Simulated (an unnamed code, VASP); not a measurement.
## Two plane-wave programs on Ru2S3

```
CELL_PARAMETERS angstrom
1.78193 -3.08641 -0.00009
-5.34576 -3.08639 0.00004
0.00019 -0.00019 -7.44238
ATOMIC_POSITIONS crystal
Ru 0.50017 0.49997 0.70185
Ru 0.00012 0.99996 0.70190
Ru 0.49988 0.49995 0.29810
Ru 0.99982 0.99997 0.29814
S 0.00014 0.66664 0.83381
S 0.50010 0.16669 0.83380
S 0.99990 0.66667 0.16620
S 0.49987 0.16663 0.16619
S 0.50001 0.83343 0.50002
S 0.99999 0.33342 0.49999
```

Change from the starting cell: cell x2, atoms moved at random (sigma 0.1 Å) and cell strained at random (1.5 %), then relaxed without symmetry.

Alike in both runs: functional PBE; k mesh 6 × 4 × 4; occupations gaussian, width 0.2 eV; no spin polarisation.

The unnamed code relaxed the structure, and its values are those at the end. VASP's run is a single point on that final structure, the one shown.

```csv
,VASP,unnamed code
version,VASP 6.6.1,unnamed code
potentials or method,"VASP PAW PBE potentials, release 64 (Ru_pv, S), cutoff 520 eV","scalar-relativistic, plane waves, PAW"
valence electrons in the cell,92,100
```

|  | VASP | unnamed code | unnamed code less VASP |
| --- | --- | --- | --- |
| gap on the k mesh at the Fermi level (eV) | none | none | - |
| pressure (GPa) | -0.1 | 0.0 | +0.15 |
| rms of the force components (eV/Å) | 0.006 | 0.002 | -0.0037 |

A gap of «none» marks a metal or a gap that the smearing closes. VASP's potentials hold 92 valence electrons a cell and the unnamed code's 100, so a difference there can come from the potentials and not from the codes.

How long it took:

- unnamed code: 8.5 min of wall time on 1 thread of an Arm Neoverse V1, started by `dft run input.yaml --threads 1 --pin off --max-ram 2560MiB --backend cpu --events-out ev --progress --plain --runs-dir out`.

Each time is that of a single run on a shared host, so it is rough. The unnamed code's time covers its whole relaxation, of 8 steps. The unnamed code was a development build. These times show the scale of the cost.
